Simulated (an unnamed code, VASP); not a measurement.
# AlGa3N4: VASP beside the unnamed code

File INCAR:

```
SYSTEM = AlGa3N4
PREC = Accurate
ENCUT = 520
EDIFF = 1E-7
ISMEAR = 0
SIGMA = 0.05
LREAL = .False.
LASPH = .True.
NELM = 60
ALGO = Normal
ISIF = 2
LWAVE = .False.
LCHARG = .False.
GGA = CA
NBANDS = 41
```

Contents of KPOINTS:

```
regular mesh
0
Gamma
  6 6 6
  0 0 0
```

File POSCAR:

```
AlGa3N4
1.0
    4.5595547306      0.1549363258      0.1549363258
    0.1549363258      4.5595547306      0.1549363258
    0.1549363258      0.1549363258      4.5595547306
Al Ga N
1 3 4
Direct
    0.0000000000      0.0000000000      0.0000000000
    0.5000000000      0.5000000000      0.0000000000
    0.5000000000      0.0000000000      0.5000000000
    0.0000000000      0.5000000000      0.5000000000
    0.7548078379      0.7548078379      0.2451921621
    0.7548078379      0.2451921621      0.7548078379
    0.2451921621      0.7548078379      0.7548078379
    0.2451921621      0.2451921621      0.2451921621
```

Input for the unnamed code:

```yaml
crystal:
  lattice:
    - [4.5595547306, 0.1549363258, 0.1549363258]
    - [0.1549363258, 4.5595547306, 0.1549363258]
    - [0.1549363258, 0.1549363258, 4.5595547306]
  atoms:
    - { symbol: Al, position: [0.0, 0.0, 0.0] }
    - { symbol: Ga, position: [0.5, 0.5, 0.0] }
    - { symbol: Ga, position: [0.5, 0.0, 0.5] }
    - { symbol: Ga, position: [0.0, 0.5, 0.5] }
    - { symbol: "N", position: [0.7548078379, 0.7548078379, 0.2451921621] }
    - { symbol: "N", position: [0.7548078379, 0.2451921621, 0.7548078379] }
    - { symbol: "N", position: [0.2451921621, 0.7548078379, 0.7548078379] }
    - { symbol: "N", position: [0.2451921621, 0.2451921621, 0.2451921621] }
basis:
  ecutwfc: 520.0
kpoints:
  mp_grid: { grid: [6, 6, 6] }
hamiltonian:
  xc: lda
  pseudopotentials: { kind: paw, paw: { folder: soft_1 } }
scf:
  occupations: { method: gaussian, width: 0.05 }
output:
  forces: true
  stress: true
  eigenvalues: true
```

Change from the starting cell: equal engineering shear yz, xz and xy +0.0700, equal normal strain along x, y and z +0.0300.

Alike in both runs: task single point; functional LDA; k mesh 6 × 6 × 6; occupations gaussian, width 0.05 eV; no spin polarisation.

```csv
,VASP,unnamed code
version,VASP 6.6.1,unnamed code
potentials or method,"VASP PAW LDA potentials, release 64 (Al, Ga_d, N), cutoff 520 eV","scalar-relativistic, plane waves, PAW"
valence electrons in the cell,62,62
```

```tsv
	VASP	unnamed code	unnamed code less VASP
gap on the k mesh at the Fermi level (eV)	1.56	1.56	-0.003
least direct gap on the mesh (eV)	1.56	1.56	-0.003
pressure (GPa)	-11.5	-12.3	-0.76
traceless stress, the component that is largest in VASP (GPa)	-10.13	-9.96	+0.173
rms of the force components (eV/Å)	0.142	0.123	-0.0196
```

LDA's correlation is that of Perdew and Zunger in VASP and of Perdew and Wang (1992) in the unnamed code. Atom by atom the forces differ by 0.022 eV/Å (rms over components).

Time and hardware:

|  | VASP | unnamed code |
| --- | --- | --- |
| wall time | not given | 7.6 s |
| run on | 1 core | 2 threads |
| processor | Intel Xeon 6975P-C (Granite Rapids) | Arm Neoverse V2 |
| launch command | `mpirun -np 1 vasp_std > vasp.out` | `dft run input.yaml --threads 2 --pin off --max-ram 4096MiB --backend cpu --events-out ev --progress --plain --runs-dir out` |

Each run was timed once on a shared host, so it is rough. A run may also have computed things that aren't shown. The unnamed code was a development build. These times show the scale of the cost.
